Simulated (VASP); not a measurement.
# CoO (R3m) in VASP: notebook

CoO is run at these levels: PBEsol, PBE; tasks: single point.

All numbers are computed with VASP 6.6.1; they aren't measurements. Logs are shortened: lines on timing, memory, paths and dates and some standing lists are left out, and cuts for length are marked.

## Step 1: The cell of the first run

The structure is trigonal, space group R3m (No. 160). The conventional cell has a = 3.204 Å, b = 3.204 Å, c = 7.699 Å, α = 90.00°, β = 90.00°, γ = 120.00°. Within 2.5 Å of Co (site symmetry 3m) lie 4 O at 1.91 to 1.96 Å. Within 2.5 Å of O (site symmetry 3m) lie 4 Co at 1.91 to 1.96 Å.

## Step 2: Single point, PBEsol, collinear spin, ferromagnetic start

The input, INCAR:

```
SYSTEM = CoO
PREC = Accurate ; ENCUT = 700
EDIFF = 1E-6 ; ISMEAR = -1
SIGMA = 0.05 ; LREAL = .False.
LASPH = .True. ; NELM = 200
ALGO = Normal ; ISIF = 2
LWAVE = .False. ; LCHARG = .False.
ISPIN = 2 ; MAGMOM = 3.5 0
LORBIT = 11 ; LMAXMIX = 4
GGA = PS ; NBANDS = 22
GGA_COMPAT = .False.
```

The input, KPOINTS:

```
Automatic mesh
0
Gamma
  10 10 10
  0 0 0
```

The input, POSCAR:

```
CoO
1.0
    1.6022198417      0.9250420569      2.5664708903
   -1.6022198417      0.9250420569      2.5664708903
    0.0000000000     -1.8500841138      2.5664708903
Co O
1 1
Direct
    0.9989783200      0.9989783200      0.9989783200
    0.7510210300      0.7510210300      0.7510210300
```

Potentials or basis: VASP PAW PBE potentials, release 64 (Co_sv, O).

Launch:

```
cat potpaw_PBE.64/Co_sv/POTCAR potpaw_PBE.64/O/POTCAR > POTCAR
mpirun -np 1 vasp_std > vasp.out
```

OUTCAR:

```text
SYSTEM = CoO
   PREC = Accurate
   ENCUT = 700
   EDIFF = 1E-6
   ISMEAR = -1
   LREAL = .False.
   LASPH = .True.
   NELM = 200
   ISIF = 2
   ISPIN = 2
   LORBIT = 11
   GGA = PS

 ion  position               nearest neighbor table
   1  0.999  0.999  0.999-   2 1.91   2 1.96   2 1.96   2 1.96
   2  0.751  0.751  0.751-   1 1.91   1 1.96   1 1.96   1 1.96

  LATTYP: Found a trigonal (rhomboedric) cell.
 ALAT       =     3.1637926700
 COS(alpha) =     0.4870699110

  Lattice vectors:

 A1 = (   1.6022198417,   0.9250420569,   2.5664708903)
 A2 = (  -1.6022198417,   0.9250420569,   2.5664708903)
 A3 = (   0.0000000000,  -1.8500841138,   2.5664708903)

Analysis of symmetry for initial positions (statically):
=====================================================================
 Subroutine PRICEL returns:
 Original cell was already a primitive cell.

 Routine SETGRP: Setting up the symmetry group for a
 trigonal (rhombohedral) supercell.

 Subroutine GETGRP returns: Found  6 space group operations
 (whereof  6 operations were pure point group operations)
 out of a pool of 12 trial point group operations.

The static configuration has the point symmetry C_3v.

Analysis of symmetry for dynamics (positions and initial velocities):
=====================================================================
 Subroutine PRICEL returns:
 Original cell was already a primitive cell.

 Routine SETGRP: Setting up the symmetry group for a
 trigonal (rhombohedral) supercell.

 Subroutine GETGRP returns: Found  6 space group operations
 (whereof  6 operations were pure point group operations)
 out of a pool of 12 trial point group operations.

The dynamic configuration has the point symmetry C_3v.

Analysis of structural, dynamic, and magnetic symmetry:
=====================================================================
 Subroutine PRICEL returns:
 Original cell was already a primitive cell.

 Routine SETGRP: Setting up the symmetry group for a
 trigonal (rhombohedral) supercell.

 Subroutine GETGRP returns: Found  6 space group operations
 (whereof  6 operations were pure point group operations)
 out of a pool of 12 trial point group operations.

The overall configuration has the point symmetry C_3v.

 Subroutine INISYM returns: Found  6 space group operations
 (whereof  6 operations are pure point group operations),
 and found     1 'primitive' translations

----------------------------------------------------------------------------------------

                                     Primitive cell

  volume of cell :      22.8229

  direct lattice vectors                    reciprocal lattice vectors
     1.602219842  0.925042057  2.566470890     0.312067038  0.180171988  0.129880037
    -1.602219842  0.925042057  2.566470890    -0.312067038  0.180171988  0.129880037
     0.000000000 -1.850084114  2.566470890     0.000000000 -0.360343977  0.129880037

  length of vectors
     3.163792670  3.163792670  3.163792670     0.383036037  0.383036037  0.383036037

  position of ions in fractional coordinates (direct lattice)
     0.998978320  0.998978320  0.998978320
     0.751021030  0.751021030  0.751021030

  ion indices of the primitive-cell ions
   primitive index   ion index
                 1           1
                 2           2

----------------------------------------------------------------------------------------

 KPOINTS: Automatic mesh

Automatic generation of k-mesh.
 Grid dimensions read from file:
 generate k-points for:   10   10   10

 Generating k-lattice:

  Cartesian coordinates                     Fractional coordinates (reciprocal lattice)
     0.031206704  0.018017199  0.012988004     0.100000000  0.000000000  0.000000000
    -0.031206704  0.018017199  0.012988004     0.000000000  0.100000000  0.000000000
     0.000000000 -0.036034398  0.012988004     0.000000000  0.000000000  0.100000000

  Length of vectors
     0.038303604  0.038303604  0.038303604

  Shift w.r.t. Gamma in fractional coordinates (k-lattice)
     0.000000000  0.000000000  0.000000000

 Subroutine IBZKPT returns following result:
 ===========================================

 Found    116 irreducible k-points:

 Following reciprocal coordinates:
            Coordinates               Weight
  0.000000  0.000000  0.000000      1.000000
  0.100000  0.000000 -0.000000      6.000000
  0.200000  0.000000 -0.000000      6.000000
  0.300000  0.000000  0.000000      6.000000
  0.400000 -0.000000 -0.000000      6.000000
  0.500000  0.000000 -0.000000      3.000000
[... 16 lines left out ...]
  0.300000  0.300000  0.000000      6.000000
  0.400000  0.300000  0.000000     12.000000
 [... further k-points ...]
   k-points           NKPTS =    116   k-points in BZ     NKDIM =    116   number of bands    NBANDS=     22
   number of dos      NEDOS =    301   number of ions     NIONS =      2
   total plane-waves  NPLWV =  21952
   dimension x,y,z NGX =    28 NGY =   28 NGZ =   28
   dimension x,y,z NGXF=    56 NGYF=   56 NGZF=   56
   ions per type =               1   1
   NGX,Y,Z   is equivalent  to a cutoff of  14.71, 14.71, 14.71 a.u.
   NGXF,Y,Z  is equivalent  to a cutoff of  29.43, 29.43, 29.43 a.u.
 SYSTEM =  CoO
   PREC   = accura    normal or accurate (medium, high low for compatibility)
   ISTART =      0    job   : 0-new  1-cont  2-samecut
   ICHARG =      2    charge: 1-file 2-atom 10-const
   ISPIN  =      2    spin polarized calculation?
   LNONCOLLINEAR =      F non collinear calculations
   LSORBIT =      F    spin-orbit coupling
   LASPH  =      T    aspherical Exc in radial PAW
   ENCUT  =  700.0 eV  51.45 Ry    7.17 a.u.   6.83  6.83  6.83*2*pi/ulx,y,z
   NELM   =    200;   NELMIN=  2; NELMDL= -5     # of ELM steps
   EDIFF  = 0.1E-05   stopping-criterion for ELM
   LREAL  =      F    real-space projection
   EDIFFG = 0.1E-04   stopping-criterion for IOM
   NSW    =      0    number of steps for IOM
   IBRION =     -1    ionic relax: 0-MD 1-quasi-New 2-CG
   NFREE  =      0    steps in history (QN), initial steepest desc. (CG)
   ISIF   =      2    stress and relaxation
   ISYM   =      2    0-nonsym 1-usesym 2-fastsym
   POTIM  = 0.5000    time-step for ionic-motion
   TEBEG  =    0.0;   TEEND  =   0.0 temperature during run
   PSTRESS=    0.0 pullay stress
   NELECT =      23.0000    total number of electrons
   NUPDOWN=      -1.0000    fix difference up-down
   EMIN   =  10.00;   EMAX   =-10.00  energy-range for DOS
   EFERMI =   0.00;   METHOD = LEGACY
   ISMEAR =    -1;   SIGMA  =   0.05  broadening in eV -4-tet -1-fermi 0-gaus
   EFERMI_NEDOS =   21; number of points for ismear=-14 and -15
   IALGO  =     38    algorithm
   IMIX   =      4    mixing-type and parameters
     AMIX     =   0.40;   BMIX     =  1.00
     AMIX_MAG =   1.60;   BMIX_MAG =  1.00
  volume/ion in A,a.u.               =      11.41        77.01
  Fermi-wavevector in a.u.,A,eV,Ry     =   1.641322  3.101648 36.653238  2.693937
  Thomas-Fermi vector in A             =   2.731812
   LORBIT       =     11    0 simple, 1 ext, 2 COOP (PROOUT), +10 PAW based schemes
   GGA     = PS    functional components
   LHFCALC =     F    Hartree Fock is set to
   AEXX    =    0.0000 exact exchange contribution
   IVDW    =     0    specifies the selected vdW correction
   LEPSILON=     F    determine dielectric tensor
   LRPA    =     F    only Hartree local field effects (RPA)
 spin polarized calculation
  energy-cutoff  :      700.00
  volume of cell :       22.82
 maximum number of plane-waves:       971
   NGX = 13   NGY = 13   NGZ = 13

 number of electron      23.0000013 magnetization       2.7801251

 Free energy of the ion-electron system (eV)
  ---------------------------------------------------
  ext. energy  EPLUGINS =         0.00000000
  ---------------------------------------------------
  free energy    TOTEN  =       -14.30745765 eV

  energy without entropy =      -14.28757131  energy(sigma->0) =      -14.29751448

 E-fermi :   6.7193     XC(G=0): -11.7457

 val. band max:        6.7183854235   @ k =  -0.3000  -0.4000   0.2000
 cond. band min:       6.7232306799   @ k =   0.2000   0.2000   0.1000
 fundamental gap:      0.0048452564
 Fermi energy:         6.7193318331

 spin component 1

 k-point     1 :       0.0000    0.0000    0.0000
  band No.  band energies     occupation
      1     -89.5827      1.00000
      2     -52.9999      1.00000
      3     -52.9691      1.00000
      4     -52.9691      1.00000
      5     -13.3123      1.00000
      6       0.4498      1.00000
[... 14 lines left out ...]
     21      27.0773      0.00000
     22      29.2426      0.00000

 k-point     2 :       0.1000    0.0000   -0.0000
  band No.  band energies     occupation
      1     -89.5825      1.00000
      2     -53.0005      1.00000
      3     -52.9709      1.00000
      4     -52.9694      1.00000
      5     -13.2539      1.00000
      6       0.3452      1.00000
[... 14 lines left out ...]
     21      28.9057      0.00000
     22      30.3023      0.00000

 k-point     3 :       0.2000    0.0000   -0.0000
  band No.  band energies     occupation
      1     -89.5821      1.00000
      2     -53.0021      1.00000
      3     -52.9754      1.00000
      4     -52.9701      1.00000
      5     -13.0989      1.00000
      6       0.0350      1.00000
[... 14 lines left out ...]
     21      31.4684      0.00000
     22      32.0863      0.00000
[... 476 lines left out ...]
 k-point    23 :       0.3000    0.3000    0.0000
  band No.  band energies     occupation
      1     -89.5813      1.00000
      2     -53.0095      1.00000
      3     -52.9788      1.00000
      4     -52.9747      1.00000
      5     -12.7667      1.00000
      6      -0.4147      1.00000
[... 14 lines left out ...]
     21      33.1140      0.00000
     22      33.3061      0.00000

 k-point    24 :       0.4000    0.3000    0.0000
  band No.  band energies     occupation
      1     -89.5810      1.00000
      2     -53.0114      1.00000
      3     -52.9809      1.00000
      4     -52.9761      1.00000
      5     -12.6417      1.00000
      6      -0.4353      1.00000
[... 14 lines left out ...]
     21      33.1523      0.00000
     22      35.0588      0.00000

 [... further k-points ...]

 spin component 2

 k-point     1 :       0.0000    0.0000    0.0000
  band No.  band energies     occupation
      1     -86.7806      1.00000
      2     -50.2658      1.00000
      3     -50.2353      1.00000
      4     -50.2353      1.00000
      5     -12.7647      1.00000
      6       1.6213      1.00000
[... 14 lines left out ...]
     21      27.5310      0.00000
     22      29.7374      0.00000

 k-point     2 :       0.1000    0.0000   -0.0000
  band No.  band energies     occupation
      1     -86.7805      1.00000
      2     -50.2665      1.00000
      3     -50.2374      1.00000
      4     -50.2356      1.00000
      5     -12.7033      1.00000
      6       1.4488      1.00000
[... 14 lines left out ...]
     21      29.2771      0.00000
     22      30.8217      0.00000

 k-point     3 :       0.2000    0.0000   -0.0000
  band No.  band energies     occupation
      1     -86.7800      1.00000
      2     -50.2684      1.00000
      3     -50.2426      1.00000
      4     -50.2365      1.00000
      5     -12.5399      1.00000
      6       0.9546      1.00000
[... 14 lines left out ...]
     21      31.8901      0.00000
     22      32.6188      0.00000
[... 476 lines left out ...]
 k-point    23 :       0.3000    0.3000    0.0000
  band No.  band energies     occupation
      1     -86.7790      1.00000
      2     -50.2773      1.00000
      3     -50.2465      1.00000
      4     -50.2418      1.00000
      5     -12.1885      1.00000
      6       0.3539      1.00000
[... 14 lines left out ...]
     21      33.6376      0.00000
     22      33.8122      0.00000

 k-point    24 :       0.4000    0.3000    0.0000
  band No.  band energies     occupation
      1     -86.7786      1.00000
      2     -50.2796      1.00000
      3     -50.2489      1.00000
      4     -50.2435      1.00000
      5     -12.0553      1.00000
      6       0.2615      1.00000
[... 14 lines left out ...]
     21      33.6094      0.00000
     22      35.5627      0.00000

 [... further k-points ...]

------------------------ aborting loop because EDIFF is reached ----------------------------------------

  FORCE on cell =-STRESS in cart. coord.  units (eV):
  Direction    XX          YY          ZZ          XY          YZ          ZX
  --------------------------------------------------------------------------------------
  -------------------------------------------------------------------------------------
  Total       -1.4795071     -1.4795071     -0.7845183      0.0000000     -0.0000000      0.0000000
  in kB     -103.8619439   -103.8619439    -55.0734765      0.0000000     -0.0000000      0.0000000
  external PRESSURE =     -87.5991215 kB  Pullay stress =       0.0000000 kB

 VOLUME and BASIS-vectors are now :
 -----------------------------------------------------------------------------
  energy-cutoff  :      700.00
  volume of cell :       22.82
      direct lattice vectors                 reciprocal lattice vectors
     1.602219842  0.925042057  2.566470890     0.312067038  0.180171988  0.129880037
    -1.602219842  0.925042057  2.566470890    -0.312067038  0.180171988  0.129880037
     0.000000000 -1.850084114  2.566470890     0.000000000 -0.360343977  0.129880037

 POSITION                                       TOTAL-FORCE (eV/Angst)
 -----------------------------------------------------------------------------------
      0.00000      0.00000      7.69155         0.000000     -0.000000      0.215362
      0.00000      0.00000      5.78242         0.000000      0.000000     -0.215362
 -----------------------------------------------------------------------------------
    total drift:                               -0.000000      0.000000      0.000613

  FREE ENERGIE OF THE ION-ELECTRON SYSTEM (eV)
  ---------------------------------------------------
  free  energy   TOTEN  =       -14.3074576503 eV

  energy  without entropy=      -14.2875713102  energy(sigma->0) =      -14.29751448

 total charge

# of ion       s       p       d       tot
------------------------------------------
    1        2.168   6.091   6.676  14.935
    2        1.543   3.422   0.000   4.964
--------------------------------------------------
tot          3.711   9.512   6.676  19.899

 magnetization (x)

# of ion       s       p       d       tot
------------------------------------------
    1        0.012   0.022   2.298   2.332
    2        0.021   0.284   0.000   0.305
--------------------------------------------------
tot          0.034   0.306   2.298   2.637
```

Run time: 3.8 min. Hardware: 1 thread of Intel Xeon Platinum 8259CL at 2.50GHz (Skylake/Cascade Lake), shared host; peak memory 0.26 GiB.

Results:

- Free energy: -14.3075 eV
- Pressure: -8.8 GPa
- Largest force: 0.215 eV/Å
- Net moment: 2.78 μB per cell
- Site moments: Co +2.33; O +0.30 μB
- Valence electrons inside the program's atomic spheres: Co 14.94; O 4.96

Forces in eV/Å, atoms in the order of the input:
```
Co   0.000  0.000  0.215
O    0.000  0.000 -0.215
```

Stress tensor (GPa, compression positive):
```
-10.39   0.00   0.00
  0.00 -10.39   0.00
  0.00   0.00  -5.51
```

Caveat: the cell stands under tension; the PAW data sets were made with another functional, which shifts forces and pressure a little; a cell with one magnetic atom can't hold antiferromagnetic order, which such compounds often take; semilocal functionals often make such compounds metallic where correlation or magnetic order opens a gap, which also shifts bond lengths. With open d or f shells a metallic result of PBEsol can be an artefact of self-interaction; +U or a hybrid may open a gap.

## Step 3: Single point, PBE, collinear spin, ferromagnetic start

The input, INCAR:

```
SYSTEM = CoO
  PREC = Accurate
  ENCUT = 1340
  EDIFF = 1E-6
  ISMEAR = 0
  SIGMA = 0.011
  LREAL = .FALSE.
  LASPH = .TRUE.
  NELM = 200
  ALGO = Normal
  ISIF = 2
  LWAVE = .FALSE.
  LCHARG = .FALSE.
  ISPIN = 2
  MAGMOM = 2 0
  LORBIT = 11
  LMAXMIX = 4
  GGA = PE
  NBANDS = 22
  GGA_COMPAT = .FALSE.
```

The input, KPOINTS:

```
regular mesh
0
G
  10 10 10
  0 0 0
```

POSCAR is that of step 2.

Potentials or basis: VASP PAW PBE potentials, release 64 (Co_sv, O_h).

Launch:

```
cat potpaw_PBE.64/Co_sv/POTCAR potpaw_PBE.64/O_h/POTCAR > POTCAR
mpirun -np 1 vasp_std > vasp.out
```

Wall time 8.3 min (1 thread of Intel Xeon Platinum 8259CL at 2.50GHz (Skylake/Cascade Lake), shared host); peak memory 0.54 GiB.

Results (log left out):

```
Free energy                                           : -13.4553 eV
Pressure                                              : -0.3 GPa
Largest force                                         : 0.278 eV/Å
Net moment                                            : 2.77 μB per cell
Site moments                                          : Co +2.33; O +0.23 μB
Valence electrons inside the program's atomic spheres : Co 14.94; O 3.35
```

Forces on the atoms (eV/Å):
```
Co   0.000  0.000  0.278
O    0.000  0.000 -0.278
```

Stress tensor (GPa, compression positive):
```
-2.10  0.00  0.00
 0.00 -2.10  0.00
 0.00  0.00  3.31
```

Levels at points of the mesh, in eV from the Fermi level:
Spin up:
```
           k point  band 10  band 11  band 12  band 13  band 14  band 15  band 16  band 17
(0.00, 0.00, 0.00)    -2.19     0.10     0.26     0.26     0.41    13.97    13.97    14.55
(0.50, 0.00, 0.00)    -2.14    -2.13    -0.52    -0.48     5.69     6.89    13.50    13.85
(0.50, 0.50, 0.00)    -1.90    -1.82    -1.69    -1.50     5.16     9.91    11.10    14.10
(0.50, 0.50, 0.50)    -2.17    -2.17    -0.64    -0.64     5.66     7.21    13.40    13.40
```
Spin down:
```
           k point  band 8  band 9  band 10  band 11  band 12  band 13
(0.00, 0.00, 0.00)   -4.96   -0.53    -0.53     0.62     2.64     2.64
(0.50, 0.00, 0.00)   -4.78   -0.31    -0.28     0.32     1.79     1.82
(0.50, 0.50, 0.00)   -4.50   -0.77    -0.15     0.01     0.97     1.04
(0.50, 0.50, 0.50)   -4.73   -0.27    -0.27     0.16     1.67     1.67
```

Caveat: the stress differs along the axes, from -2 to 3 GPa; a cell with one magnetic atom can't hold antiferromagnetic order, which such compounds often take; semilocal functionals often make such compounds metallic where correlation or magnetic order opens a gap, which also shifts bond lengths. With open d or f shells a metallic result of PBE can be an artefact of self-interaction; +U or a hybrid may open a gap.
